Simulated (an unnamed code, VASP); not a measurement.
Mn in VASP and in the unnamed code

The input POSCAR:

```
Mn
1.0
    3.1025165284      0.0000000000      0.0000000000
    0.0000000000      3.1025165284      0.0000000000
    0.0000000000      0.0000000000      3.1025165284
Mn
2
Direct
    0.0000000000      0.0000000000      0.0000000000
    0.5000000000      0.5000000000      0.5000000000
```

File INCAR.step1:

```
SYSTEM = Mn
PREC     = Accurate       ! precision mode
ENCUT    = 520            ! plane-wave cutoff, eV
ISMEAR   = -1             ! smearing method
SIGMA    = 0.05           ! smearing width, eV
LREAL    = .False.        ! projectors in reciprocal space
LASPH    = .True.         ! aspherical terms in the spheres
NELM     = 150            ! most SCF steps
ISPIN    = 2              ! spin polarisation
MAGMOM   = 3.833 -3.833   ! initial moments
LMAXMIX  = 4              ! l up to which the mixer works
NBANDS   = 24             ! bands
GGA      = PE             ! functional
ALGO     = Normal         ! electronic algorithm
EDIFF    = 1E-4           ! SCF threshold, eV
LWAVE    = .True.         ! write WAVECAR
LCHARG   = .False.        ! write CHGCAR
```

The input INCAR.step2:

```
SYSTEM = Mn
PREC     = Accurate       ! precision mode
ENCUT    = 520            ! plane-wave cutoff, eV
EDIFF    = 1E-7           ! SCF threshold, eV
ISMEAR   = -1             ! smearing method
SIGMA    = 0.05           ! smearing width, eV
LREAL    = .False.        ! projectors in reciprocal space
LASPH    = .True.         ! aspherical terms in the spheres
NELM     = 150            ! most SCF steps
ALGO     = Normal         ! electronic algorithm
ISIF     = 2              ! what is computed and relaxed
LWAVE    = .False.        ! write WAVECAR
LCHARG   = .True.         ! write CHGCAR
ISPIN    = 2              ! spin polarisation
MAGMOM   = 3.833 -3.833   ! initial moments
LORBIT   = 11             ! projections on sites
LMAXMIX  = 4              ! l up to which the mixer works
METAGGA  = R2SCAN         ! meta-GGA
LMIXTAU  = .True.       
LELF     = .True.         ! ELF
LVHAR    = .True.       
NBANDS   = 24             ! bands
ISTART   = 1
```

The input KPOINTS:

```
Automatic mesh
0
Gamma
  11 11 11
  0 0 0
```

Input for the unnamed code:

```yaml
crystal:
  lattice:
    - [3.1025165284, 0.0, 0.0]
    - [0.0, 3.1025165284, 0.0]
    - [0.0, 0.0, 3.1025165284]
  atoms:
    - { symbol: Mn, position: [0.0, 0.0, 0.0], spin: 3.833 }
    - { symbol: Mn, position: [0.5, 0.5, 0.5], spin: -3.833 }
hamiltonian:
  xc: r2scan
  pseudopotentials:
    kind: paw
    paw:
      Mn: "pseudopotentials/Mn.paw"
basis:
  ecutwfc: 500
  fft_grid_basis: typed
kpoints:
  mp_grid: { grid: [11, 11, 11], shift: [0, 0, 0] }
magnetization:
  spin_polarized: true
scf:
  occupations: { method: fermi_dirac, width: 0.05 }
  lower_state_search: "off"
output:
  stress: true
```

Alike in both runs: task single point; functional r2SCAN; k mesh 11 × 11 × 11; occupations fermi-dirac, width 0.05 eV; collinear spin.

|  | VASP | unnamed code |
| --- | --- | --- |
| version | VASP 6.6.1 | unnamed code |
| potentials or method | VASP PAW PBE potentials, release 64 (Mn_pv) | plane waves (500 eV) with PAW, scalar-relativistic |
| plane-wave cutoff (eV) | 520 | 500 |
| valence electrons in the cell | 26 | 30 |

```tsv
	VASP	unnamed code	unnamed code less VASP
pressure (GPa)	0.2	0.0	-0.23
net moment per atom (μB)	0.00	0.00	0.000
size of the moment on the site where the two differ most (μB)	3.86	3.84	-0.017
```

VASP's potentials were made for PBE, not for r2SCAN. Site moments also hang on the region over which each program counts them. VASP's potentials hold 26 valence electrons a cell and the unnamed code's 30, so a difference there can come from the potentials and not from the codes. The unnamed code's warnings: stability check not made.

Run times:

|  | VASP | unnamed code |
| --- | --- | --- |
| wall time | not given | 10 s |
| run on | 1 core | 1 thread |
| processor | Intel Xeon 6975P-C (Granite Rapids) | Intel Xeon Platinum 8259CL (Skylake/Cascade Lake) |
| launch command | `mpirun -np 1 vasp_std > vasp.out` | `dft run input.yaml --threads 1 --pin off --max-ram 3584MiB --backend cpu --events-out ev --progress --plain --runs-dir out` |

Each run was timed once on a host shared with other jobs, which can slow it. A time includes anything else that the run computed. The unnamed code was a development build.
